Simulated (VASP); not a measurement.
The system is GaBAs2.

```
B Ga As
1.0
     1.84754    1.06668    6.12991
    -1.84754    1.06668    6.12991
     0.00000   -2.13336    6.12991
B Ga As
1 1 2
Cartesian
  1.8475 1.0667 6.0952
  0.0000 0.0000 9.1820
  0.0000 0.0000 6.7468
  0.0000 0.0000 16.2879
```

Base run:

| Property | Result |
| --- | --- |
| Program | VASP 6.6.1 |
| Functional | PBE |
| Potentials or basis | VASP PAW PBE potentials, release 64 (B, Ga_d, As) |
| Cutoff | 500 eV |
| k mesh | 6 × 6 × 6 |
| Occupations | gaussian, width 0.01 eV |
| Spin | no spin polarisation |

Its results: band gap on the k mesh 0.35 eV; pressure 2.8 GPa; largest force 0.174 eV/Å.

Task: The run is repeated on the same cell with these changes: functional from PBE to r2SCAN; cutoff from 500 eV to 550 eV; k mesh from 6 × 6 × 6 to 4 × 4 × 4. What comes out?

Result: Band gap on the k mesh 0.61 eV; pressure 0.3 GPa; largest force 0.046 eV/Å.

Several settings changed at once.

Caveats: some runs use coarse meshes; semilocal functionals underestimate gaps, and a narrow one can read as zero; the PAW data sets were made with another functional, which shifts forces and pressure a little (at least some runs).

A k mesh can miss the band edges.

Wall times with 4 atoms in the input: PBE single point, 50 s; r2SCAN single point, 7.5 min. They ran on one MPI rank of Intel Xeon 8481C. Launch command: `mpirun -np 1 vasp_std > vasp.out`. Each time covers all that its run computed. The hosts were shared, so the times are rough.
